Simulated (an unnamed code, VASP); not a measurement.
One calculation of Si, two programs

```
Si
1.0
     3.66074    0.00000    0.00000
    -1.83037    3.17030    0.00000
     0.00000    0.00000    6.78226
Si
4
Cartesian
  0.0000 2.1135 0.2658
  1.8304 1.0568 3.6569
  0.0000 2.1135 3.1254
  1.8304 1.0568 6.5165
```

Alike in both runs: task single point; functional LDA; k mesh 12 × 12 × 6; occupations gaussian, width 0.03 eV; no spin polarisation.

|  | VASP | unnamed code |
| --- | --- | --- |
| version | VASP 6.6.1 | unnamed code |
| potentials or method | VASP PAW LDA potentials, release 64 (Si) | scalar-relativistic, plane waves, PAW |
| plane-wave cutoff (eV) | 520 | 420 |
| valence electrons in the cell | 16 | 16 |

VASP gave:

```
gap on the k mesh at the Fermi level (eV)                     : none
pressure (GPa)                                                : 9.8
traceless stress, the component that is largest in VASP (GPa) : -19.31
rms of the force components (eV/Å)                            : 1.349
```

Problem. Estimate the unnamed code's values.

Solution. gap on the k mesh at the Fermi level (eV): none; pressure (GPa): 9.7; traceless stress, the component that is largest in VASP (GPa): -19.20; rms of the force components (eV/Å): 1.348.

The unnamed code warns that its potentials were made for another functional, while VASP's fit it. LDA's correlation is that of Perdew and Zunger in VASP and of Perdew and Wang (1992) in the unnamed code. Atom by atom the forces differ by 0.002 eV/Å (rms over components). A gap of «none» marks a metal or a gap that the smearing closes.

How long it took:

- unnamed code: 3.9 s of wall time on 2 threads of an Arm Neoverse N1, started by `dft run input.yaml --threads 2 --pin off --max-ram 4096MiB --backend cpu --events-out ev --progress --plain --runs-dir out`.

Each run was timed once on a shared host, so it is rough. A run may also have computed things that aren't shown. The unnamed code was a development build. These times show the scale of the cost.
